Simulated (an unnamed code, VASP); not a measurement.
## Two plane-wave programs on Zr

```xyz
1
Lattice="-0.1078 2.2024 2.2024 2.2024 -0.1078 2.2024 2.2024 2.2024 -0.1078" Properties=species:S:1:pos:R:3 pbc="T T T"
Zr    0.0000    0.0000    0.0000
```

Alike in both runs: task single point; functional PBE; k mesh 20 × 20 × 20; occupations gaussian, width 0.15 eV; no spin polarisation.

|  | VASP | unnamed code |
| --- | --- | --- |
| version | VASP 6.6.1 | unnamed code |
| potentials or method | VASP PAW PBE potentials, release 64 (Zr_sv) | scalar-relativistic, plane waves, PAW |
| plane-wave cutoff (eV) | 520 | 420 |
| valence electrons in the cell | 12 | 12 |

|  | VASP | unnamed code | unnamed code less VASP |
| --- | --- | --- | --- |
| gap on the k mesh at the Fermi level (eV) | none | none | - |
| pressure (GPa) | 1.2 | 1.2 | -0.02 |
| traceless stress, the component that is largest in VASP (GPa) | 2.50 | 2.50 | -0.006 |

A gap of «none» marks a metal or a gap that the smearing closes. The functional is the same, so the differences come from potentials, cutoffs and numerics.
